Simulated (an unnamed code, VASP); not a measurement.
# One calculation of Fe2O3, two programs

```
CELL_PARAMETERS angstrom
4.33733 -2.50417 0.00023
4.33733 2.50417 0.00023
-2.88988 0.00000 4.62072
ATOMIC_POSITIONS crystal
Fe 0.35603 0.85606 0.56810
Fe 0.14394 0.64397 0.93190
Fe 0.64397 0.14394 0.43190
Fe 0.85606 0.35603 0.06810
O 0.55982 0.44018 0.25000
O 0.44018 0.55982 0.75000
O 0.94016 0.75001 0.24992
O 0.24999 0.05984 0.25008
O 0.05984 0.24999 0.75008
O 0.75001 0.94016 0.74992
```

Alike in both runs: functional PBE; k mesh 4 × 4 × 4; occupations gaussian, width 0.1 eV; collinear spin.

The unnamed code relaxed the structure, and its values are those at the end. VASP's run is a single point on that final structure, the one shown.

```csv
,VASP,unnamed code
version,VASP 6.6.1,unnamed code
potentials or method,"VASP PAW PBE potentials, release 64 (Fe, O)","scalar-relativistic, plane waves, PAW"
plane-wave cutoff (eV),600,420
valence electrons in the cell,68,100
```

|  | VASP | unnamed code | unnamed code less VASP |
| --- | --- | --- | --- |
| gap on the k mesh at the Fermi level (eV) | 0.65 | 0.69 | +0.039 |
| least direct gap on the mesh (eV) | 0.65 | 0.69 | +0.039 |
| pressure (GPa) | -0.2 | 0.0 | +0.16 |
| rms of the force components (eV/Å) | 0.009 | 0.001 | -0.0073 |
| net moment per atom (μB) | 0.00 | 0.00 | 0.000 |
| size of the moment on the site where the two differ most (μB) | 3.53 | 3.32 | -0.214 |

Site moments also hang on the region over which each program counts them. VASP's potentials hold 68 valence electrons a cell and the unnamed code's 100, so a difference there can come from the potentials and not from the codes.

Cost of the runs:

|  | unnamed code | VASP |
| --- | --- | --- |
| wall time | 32 s | not given |
| run on | 4 threads | 1 core |
| processor | Intel Xeon 6975P-C (Granite Rapids) | Intel Xeon 8259CL |
| launch command | `dft run input.yaml --threads 4 --pin off --max-ram 8192MiB --backend cpu --events-out ev --progress --plain --runs-dir out` | `mpirun -np 1 vasp_std > vasp.out` |

Each time is that of a single run on a host shared with other jobs, which can slow it. The unnamed code's time covers its whole relaxation, of 5 steps. The unnamed code was a development build. These times show the scale of the cost.
